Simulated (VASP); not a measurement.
# TiO2 (P4_2/mnm) in VASP: a series of runs

The runs below take TiO2 through single point, with PBE.

Program: VASP 6.6.1. These are calculated values, not measurements. Logs are shortened: lines on timing, memory, paths and dates and some standing lists are left out, and cuts for length are marked.

## 1. The cell of the first run

It takes space group P4_2/mnm (No. 136, tetragonal). The conventional cell has a = 4.592 Å, b = 4.592 Å, c = 2.957 Å, α = 90.00°, β = 90.00°, γ = 90.00°. Within 2.6 Å of Ti (site symmetry mmm) lie 6 O at 1.95 to 1.98 Å. O (site symmetry m2m) has 3 Ti at 1.95 to 1.98 Å and 1 O at 2.53 Å within 2.6 Å.

## 2. Single point, PBE

File INCAR:

```
ALGO = Normal
EDIFF = 1E-6
ENCUT = 600
GGA = PE
GGA_COMPAT = False
ISIF = 2
ISMEAR = 0
LASPH = True
LCHARG = False
LREAL = False
LWAVE = False
NBANDS = 33
NELM = 120
PREC = Accurate
SIGMA = 0.01
```

File KPOINTS:

```
k-points
0
Gamma
  2 2 3
```

File POSCAR:

```
TiO2
1.0
    4.5922000000      0.0000000000      0.0000000000
    0.0000000000      4.5922000000      0.0000000000
    0.0000000000      0.0000000000      2.9574000000
Ti O
2 4
Direct
    0.0000000000      0.0000000000      0.0000000000
    0.5000000000      0.5000000000      0.5000000000
    0.3049600000      0.3049600000      0.0000000000
    0.1950400000      0.8049600000      0.5000000000
    0.6950400000      0.6950400000      0.0000000000
    0.8049600000      0.1950400000      0.5000000000
```

Potentials or basis: VASP PAW PBE potentials, release 64 (Ti_sv, O).

Started as:

```sh
> cat potpaw_PBE.64/Ti_sv/POTCAR potpaw_PBE.64/O/POTCAR > POTCAR
> mpirun -np 1 vasp_std > vasp.out
```

OUTCAR:

```text
EDIFF = 1E-6
   ENCUT = 600
   GGA = PE
   ISIF = 2
   ISMEAR = 0
   LASPH = True
   LREAL = False
   NELM = 120
   PREC = Accurate

 ion  position               nearest neighbor table
   1  0.000  0.000  0.000-   4 1.95   6 1.95   4 1.95   6 1.95   5 1.98   3 1.98
   2  0.500  0.500  0.500-   3 1.95   5 1.95   3 1.95   5 1.95   4 1.98   6 1.98
   3  0.305  0.305  0.000-   2 1.95   2 1.95   1 1.98
   4  0.195  0.805  0.500-   1 1.95   1 1.95   2 1.98
   5  0.695  0.695  0.000-   2 1.95   2 1.95   1 1.98
   6  0.805  0.195  0.500-   1 1.95   1 1.95   2 1.98

  LATTYP: Found a simple tetragonal cell.
 ALAT       =     4.5922000000
 C/A-ratio  =     0.6440050520

  Lattice vectors:

 A1 = (   4.5922000000,   0.0000000000,   0.0000000000)
 A2 = (   0.0000000000,   4.5922000000,   0.0000000000)
 A3 = (   0.0000000000,   0.0000000000,   2.9574000000)

Analysis of symmetry for initial positions (statically):
=====================================================================
 Subroutine PRICEL returns:
 Original cell was already a primitive cell.

 Routine SETGRP: Setting up the symmetry group for a
 simple tetragonal supercell.

 Subroutine GETGRP returns: Found 16 space group operations
 (whereof  8 operations were pure point group operations)
 out of a pool of 16 trial point group operations.

The static configuration has the point symmetry D_2h.
 The point group associated with its full space group is D_4h.

Analysis of symmetry for dynamics (positions and initial velocities):
=====================================================================
 Subroutine PRICEL returns:
 Original cell was already a primitive cell.

 Routine SETGRP: Setting up the symmetry group for a
 simple tetragonal supercell.

 Subroutine GETGRP returns: Found 16 space group operations
 (whereof  8 operations were pure point group operations)
 out of a pool of 16 trial point group operations.

The dynamic configuration has the point symmetry D_2h.
 The point group associated with its full space group is D_4h.

 Subroutine INISYM returns: Found 16 space group operations
 (whereof  8 operations are pure point group operations),
 and found     1 'primitive' translations

----------------------------------------------------------------------------------------

                                     Primitive cell

  volume of cell :      62.3665

  direct lattice vectors                    reciprocal lattice vectors
     4.592200000  0.000000000  0.000000000     0.217760550  0.000000000  0.000000000
     0.000000000  4.592200000  0.000000000     0.000000000  0.217760550  0.000000000
     0.000000000  0.000000000  2.957400000     0.000000000  0.000000000  0.338134848

  length of vectors
     4.592200000  4.592200000  2.957400000     0.217760550  0.217760550  0.338134848

  position of ions in fractional coordinates (direct lattice)
     0.000000000  0.000000000  0.000000000
     0.500000000  0.500000000  0.500000000
     0.304960000  0.304960000  0.000000000
     0.195040000  0.804960000  0.500000000
     0.695040000  0.695040000  0.000000000
     0.804960000  0.195040000  0.500000000

  ion indices of the primitive-cell ions
   primitive index   ion index
                 1           1
                 2           2
                 3           3
                 4           4
                 5           5
                 6           6

----------------------------------------------------------------------------------------

 KPOINTS: k-points

Automatic generation of k-mesh.
 Grid dimensions read from file:
 generate k-points for:    2    2    3

 Generating k-lattice:

  Cartesian coordinates                     Fractional coordinates (reciprocal lattice)
     0.108880275  0.000000000  0.000000000     0.500000000  0.000000000  0.000000000
     0.000000000  0.108880275  0.000000000     0.000000000  0.500000000  0.000000000
     0.000000000  0.000000000  0.112711616     0.000000000  0.000000000  0.333333333

  Length of vectors
     0.108880275  0.108880275  0.112711616

  Shift w.r.t. Gamma in fractional coordinates (k-lattice)
     0.000000000  0.000000000  0.000000000

 Subroutine IBZKPT returns following result:
 ===========================================

 Found      6 irreducible k-points:

 Following reciprocal coordinates:
            Coordinates               Weight
  0.000000  0.000000  0.000000      1.000000
  0.500000  0.000000  0.000000      2.000000
  0.500000  0.500000  0.000000      1.000000
  0.000000  0.000000  0.333333      2.000000
  0.500000  0.000000  0.333333      4.000000
  0.500000  0.500000  0.333333      2.000000
   k-points           NKPTS =      6   k-points in BZ     NKDIM =      6   number of bands    NBANDS=     33
   number of dos      NEDOS =    301   number of ions     NIONS =      6
   total plane-waves  NPLWV =  38400
   dimension x,y,z NGX =    40 NGY =   40 NGZ =   24
   dimension x,y,z NGXF=    80 NGYF=   80 NGZF=   48
   ions per type =               2   4
   NGX,Y,Z   is equivalent  to a cutoff of  14.48, 14.48, 13.49 a.u.
   NGXF,Y,Z  is equivalent  to a cutoff of  28.96, 28.96, 26.98 a.u.
 SYSTEM =  unknown system
   PREC   = accura    normal or accurate (medium, high low for compatibility)
   ISTART =      0    job   : 0-new  1-cont  2-samecut
   ICHARG =      2    charge: 1-file 2-atom 10-const
   ISPIN  =      1    spin polarized calculation?
   LNONCOLLINEAR =      F non collinear calculations
   LSORBIT =      F    spin-orbit coupling
   LASPH  =      T    aspherical Exc in radial PAW
   ENCUT  =  600.0 eV  44.10 Ry    6.64 a.u.   9.17  9.17  5.91*2*pi/ulx,y,z
   NELM   =    120;   NELMIN=  2; NELMDL= -5     # of ELM steps
   EDIFF  = 0.1E-05   stopping-criterion for ELM
   LREAL  =      F    real-space projection
   EDIFFG = 0.1E-04   stopping-criterion for IOM
   NSW    =      0    number of steps for IOM
   IBRION =     -1    ionic relax: 0-MD 1-quasi-New 2-CG
   NFREE  =      0    steps in history (QN), initial steepest desc. (CG)
   ISIF   =      2    stress and relaxation
   ISYM   =      2    0-nonsym 1-usesym 2-fastsym
   POTIM  = 0.5000    time-step for ionic-motion
   TEBEG  =    0.0;   TEEND  =   0.0 temperature during run
   PSTRESS=    0.0 pullay stress
   NELECT =      48.0000    total number of electrons
   NUPDOWN=      -1.0000    fix difference up-down
   EMIN   =  10.00;   EMAX   =-10.00  energy-range for DOS
   EFERMI =   0.00;   METHOD = LEGACY
   ISMEAR =     0;   SIGMA  =   0.01  broadening in eV -4-tet -1-fermi 0-gaus
   EFERMI_NEDOS =   21; number of points for ismear=-14 and -15
   IALGO  =     38    algorithm
   IMIX   =      4    mixing-type and parameters
     AMIX     =   0.40;   BMIX     =  1.00
     AMIX_MAG =   1.60;   BMIX_MAG =  1.00
  volume/ion in A,a.u.               =      10.39        70.15
  Fermi-wavevector in a.u.,A,eV,Ry     =   1.500277  2.835112 30.624403  2.250830
  Thomas-Fermi vector in A             =   2.611798
   LORBIT       =      0    0 simple, 1 ext, 2 COOP (PROOUT), +10 PAW based schemes
   GGA     = PE    functional components
   LHFCALC =     F    Hartree Fock is set to
   AEXX    =    0.0000 exact exchange contribution
   IVDW    =     0    specifies the selected vdW correction
   LEPSILON=     F    determine dielectric tensor
   LRPA    =     F    only Hartree local field effects (RPA)
 non-spin polarized calculation
 Gauss-broadening in eV      SIGMA  =   0.01
  energy-cutoff  :      600.00
  volume of cell :       62.37
 maximum number of plane-waves:      2104
 NGX is ok and might be reduce to    40

 number of electron      47.9999988 magnetization

 Free energy of the ion-electron system (eV)
  ---------------------------------------------------
  ext. energy  EPLUGINS =         0.00000000
  ---------------------------------------------------
  free energy    TOTEN  =       -53.56210344 eV

  energy without entropy =      -53.56210344  energy(sigma->0) =      -53.56210344

 E-fermi :   4.9479     XC(G=0): -11.4163

 val. band max:        4.8744077856   @ k =   0.0000   0.0000   0.0000
 cond. band min:       6.7088059353   @ k =   0.0000   0.0000   0.0000
 fundamental gap:      1.8343981497
 Fermi energy:         4.9478571900

 k-point     1 :       0.0000    0.0000    0.0000
  band No.  band energies     occupation
      1     -52.0866      2.00000
      2     -52.0695      2.00000
      3     -28.3958      2.00000
      4     -28.3958      2.00000
      5     -28.2288      2.00000
      6     -28.2288      2.00000
[... 25 lines left out ...]
     32      11.4744      0.00000
     33      11.4903      0.00000

 k-point     2 :       0.5000    0.0000    0.0000
  band No.  band energies     occupation
      1     -52.0780      2.00000
      2     -52.0780      2.00000
      3     -28.3449      2.00000
      4     -28.3449      2.00000
      5     -28.2838      2.00000
      6     -28.2838      2.00000
[... 25 lines left out ...]
     32      10.9403      0.00000
     33      11.1186      0.00000

 k-point     3 :       0.5000    0.5000    0.0000
  band No.  band energies     occupation
      1     -52.0779      2.00000
      2     -52.0779      2.00000
      3     -28.4081      2.00000
      4     -28.4081      2.00000
      5     -28.2213      2.00000
      6     -28.2213      2.00000
[... 25 lines left out ...]
     32      10.6566      0.00000
     33      11.4635      0.00000

 k-point     4 :       0.0000    0.0000    0.3333
  band No.  band energies     occupation
      1     -52.0521      2.00000
      2     -52.0435      2.00000
      3     -28.5137      2.00000
      4     -28.4992      2.00000
      5     -28.2996      2.00000
      6     -28.2996      2.00000
[... 25 lines left out ...]
     32      10.8396      0.00000
     33      10.9308      0.00000

 k-point     5 :       0.5000    0.0000    0.3333
  band No.  band energies     occupation
      1     -52.0478      2.00000
      2     -52.0478      2.00000
      3     -28.5193      2.00000
      4     -28.5193      2.00000
      5     -28.2639      2.00000
      6     -28.2639      2.00000
[... 25 lines left out ...]
     32       9.8004      0.00000
     33      11.6984      0.00000

 k-point     6 :       0.5000    0.5000    0.3333
  band No.  band energies     occupation
      1     -52.0477      2.00000
      2     -52.0477      2.00000
      3     -28.5058      2.00000
      4     -28.5058      2.00000
      5     -28.3069      2.00000
      6     -28.3069      2.00000
[... 25 lines left out ...]
     32      10.8259      0.00000
     33      10.8332      0.00000

------------------------ aborting loop because EDIFF is reached ----------------------------------------

  FORCE on cell =-STRESS in cart. coord.  units (eV):
  Direction    XX          YY          ZZ          XY          YZ          ZX
  --------------------------------------------------------------------------------------
  -------------------------------------------------------------------------------------
  Total        2.3192165      2.3192165      2.4331055      0.0000000      0.0000000      0.0000000
  in kB       59.5799626     59.5799626     62.5057349      0.0000000      0.0000000      0.0000000
  external PRESSURE =      60.5552201 kB  Pullay stress =       0.0000000 kB

 VOLUME and BASIS-vectors are now :
 -----------------------------------------------------------------------------
  energy-cutoff  :      600.00
  volume of cell :       62.37
      direct lattice vectors                 reciprocal lattice vectors
     4.592200000  0.000000000  0.000000000     0.217760550  0.000000000  0.000000000
     0.000000000  4.592200000  0.000000000     0.000000000  0.217760550  0.000000000
     0.000000000  0.000000000  2.957400000     0.000000000  0.000000000  0.338134848

 POSITION                                       TOTAL-FORCE (eV/Angst)
 -----------------------------------------------------------------------------------
      0.00000      0.00000      0.00000        -0.000000      0.000000      0.000000
      2.29610      2.29610      1.47870        -0.000000      0.000000      0.000000
      1.40044      1.40044      0.00000        -0.073542     -0.073542     -0.000000
      0.89566      3.69654      1.47870         0.073542     -0.073542      0.000000
      3.19176      3.19176      0.00000         0.073542      0.073542      0.000000
      3.69654      0.89566      1.47870        -0.073542      0.073542      0.000000
 -----------------------------------------------------------------------------------
    total drift:                               -0.000000     -0.000000     -0.000000

  FREE ENERGIE OF THE ION-ELECTRON SYSTEM (eV)
  ---------------------------------------------------
  free  energy   TOTEN  =       -53.5621034420 eV

  energy  without entropy=      -53.5621034420  energy(sigma->0) =      -53.56210344
```

Run time: 19 s. Hardware: 1 thread of Intel Xeon 8481C, shared host; peak memory 0.19 GiB.

Results:

| Quantity | Value |
| --- | --- |
| Free energy | -53.5621 eV |
| Pressure | 6.1 GPa |
| Largest force | 0.104 eV/Å |
| Band gap on the k mesh | 1.83 eV |

Forces on the atoms (eV/Å):
```
Ti   0.000  0.000  0.000
Ti   0.000  0.000  0.000
O   -0.074 -0.074  0.000
O    0.074 -0.074  0.000
O    0.074  0.074  0.000
O   -0.074  0.074  0.000
```

Stress tensor (GPa, compression positive):
```
5.96 0.00 0.00
0.00 5.96 0.00
0.00 0.00 6.25
```

Levels at points of the mesh, in eV from the valence-band top:
```csv
k point,band 20,band 21,band 22,band 23,band 24,band 25,band 26,band 27,band 28,band 29
"(0.00, 0.00, 0.00)",-1.98,-0.70,-0.44,-0.44,0.00,1.83,2.15,2.37,2.46,2.46
"(0.50, 0.00, 0.00)",-3.05,-1.64,-1.64,-0.75,-0.75,2.52,2.52,2.98,2.98,3.53
"(0.50, 0.50, 0.00)",-2.19,-1.30,-1.30,-1.05,-1.05,1.88,1.88,2.48,2.48,3.80
```

Caveat: the k points lie up to 0.71 Å⁻¹ apart. A k mesh can miss the band edges.

## 3. Single point, PBE

File INCAR:

```
PREC = Accurate
ENCUT = 600
EDIFF = 1E-6
ISMEAR = 0
SIGMA = 0.01
LREAL = False
LASPH = True
NELM = 120
ALGO = Normal
ISIF = 2
LWAVE = False
LCHARG = False
GGA = PE
NBANDS = 33
GGA_COMPAT = False
```

File KPOINTS:

```
Automatic mesh
0
Gamma
  3 3 4
```

POSCAR is that of step 2.

Potentials or basis: VASP PAW PBE potentials, release 64 (Ti_sv, O).

Started as:

```sh
> cat potpaw_PBE.64/Ti_sv/POTCAR potpaw_PBE.64/O/POTCAR > POTCAR
> mpirun -np 1 vasp_std > vasp.out
```

OUTCAR:

```text
PREC = Accurate
   ENCUT = 600
   EDIFF = 1E-6
   ISMEAR = 0
   LREAL = False
   LASPH = True
   NELM = 120
   ISIF = 2
   GGA = PE

 ion  position               nearest neighbor table
   1  0.000  0.000  0.000-   4 1.95   6 1.95   4 1.95   6 1.95   5 1.98   3 1.98
   2  0.500  0.500  0.500-   3 1.95   5 1.95   3 1.95   5 1.95   4 1.98   6 1.98
   3  0.305  0.305  0.000-   2 1.95   2 1.95   1 1.98
   4  0.195  0.805  0.500-   1 1.95   1 1.95   2 1.98
   5  0.695  0.695  0.000-   2 1.95   2 1.95   1 1.98
   6  0.805  0.195  0.500-   1 1.95   1 1.95   2 1.98
[... 516 lines left out ...]
  -------------------------------------------------------------------------------------
  Total        2.2869202      2.2869202      2.2788811      0.0000000      0.0000000      0.0000000
  in kB       58.7502790     58.7502790     58.5437562      0.0000000      0.0000000      0.0000000
  external PRESSURE =      58.6814381 kB  Pullay stress =       0.0000000 kB

 VOLUME and BASIS-vectors are now :
 -----------------------------------------------------------------------------
  energy-cutoff  :      600.00
  volume of cell :       62.37
      direct lattice vectors                 reciprocal lattice vectors
     4.592200000  0.000000000  0.000000000     0.217760550  0.000000000  0.000000000
     0.000000000  4.592200000  0.000000000     0.000000000  0.217760550  0.000000000
     0.000000000  0.000000000  2.957400000     0.000000000  0.000000000  0.338134848

 POSITION                                       TOTAL-FORCE (eV/Angst)
 -----------------------------------------------------------------------------------
      0.00000      0.00000      0.00000        -0.000000     -0.000000     -0.000000
      2.29610      2.29610      1.47870        -0.000000     -0.000000     -0.000000
      1.40044      1.40044      0.00000        -0.090446     -0.090446      0.000000
      0.89566      3.69654      1.47870         0.090446     -0.090446     -0.000000
      3.19176      3.19176      0.00000         0.090446      0.090446     -0.000000
      3.69654      0.89566      1.47870        -0.090446      0.090446     -0.000000
 -----------------------------------------------------------------------------------
    total drift:                               -0.000000     -0.000000     -0.000000

  FREE ENERGIE OF THE ION-ELECTRON SYSTEM (eV)
  ---------------------------------------------------
  free  energy   TOTEN  =       -53.6372345347 eV

  energy  without entropy=      -53.6372345347  energy(sigma->0) =      -53.63723453
```

OSZICAR:

```text
N       E                     dE             d eps       ncg     rms          rms(c)
DAV:   1     0.704791014581E+03    0.70479E+03   -0.26547E+04   594   0.190E+03
DAV:   2     0.369847551065E+02   -0.66781E+03   -0.62152E+03   663   0.547E+02
DAV:   3    -0.660905669428E+02   -0.10308E+03   -0.99921E+02   868   0.199E+02
DAV:   4    -0.709433266421E+02   -0.48528E+01   -0.48431E+01   825   0.423E+01
DAV:   5    -0.711207006952E+02   -0.17737E+00   -0.17732E+00   820   0.654E+00    0.315E+01
DAV:   6    -0.539547308385E+02    0.17166E+02   -0.74884E+01   750   0.886E+01    0.109E+01
DAV:   7    -0.538923994408E+02    0.62331E-01   -0.13078E+01   723   0.326E+01    0.921E+00
DAV:   8    -0.537951158070E+02    0.97284E-01   -0.46161E-01   728   0.498E+00    0.753E+00
DAV:   9    -0.537961064689E+02   -0.99066E-03   -0.13430E+00   785   0.135E+01    0.356E+00
DAV:  10    -0.536449686359E+02    0.15114E+00   -0.69569E-01   756   0.803E+00    0.826E-01
DAV:  11    -0.536385358412E+02    0.64328E-02   -0.35956E-02   687   0.154E+00    0.492E-01
DAV:  12    -0.536380114489E+02    0.52439E-03   -0.70628E-03   703   0.101E+00    0.224E-01
DAV:  13    -0.536372715580E+02    0.73989E-03   -0.17649E-03   830   0.354E-01    0.651E-02
DAV:  14    -0.536372570683E+02    0.14490E-04   -0.10972E-04   803   0.801E-02    0.410E-02
DAV:  15    -0.536372344892E+02    0.22579E-04   -0.11691E-04   750   0.847E-02    0.741E-03
DAV:  16    -0.536372345700E+02   -0.80815E-07   -0.10160E-05   638   0.244E-02    0.577E-03
DAV:  17    -0.536372345347E+02    0.35363E-07   -0.51692E-07   371   0.701E-03
   1 F= -.53637235E+02 E0= -.53637235E+02  d E =-.439927E-33
```

Run time: 27 s. Hardware: 1 thread of Intel Xeon 8481C, shared host; peak memory 0.19 GiB.

What came out:

| Quantity | Value |
| --- | --- |
| Free energy | -53.6372 eV |
| Pressure | 5.9 GPa |
| Largest force | 0.128 eV/Å |
| Band gap on the k mesh | 1.87 eV |

Forces in eV/Å, atoms in the order of the input:
```
Ti   0.000  0.000  0.000
Ti   0.000  0.000  0.000
O   -0.090 -0.090  0.000
O    0.090 -0.090  0.000
O    0.090  0.090  0.000
O   -0.090  0.090  0.000
```

Caveat: the k points lie up to 0.53 Å⁻¹ apart.
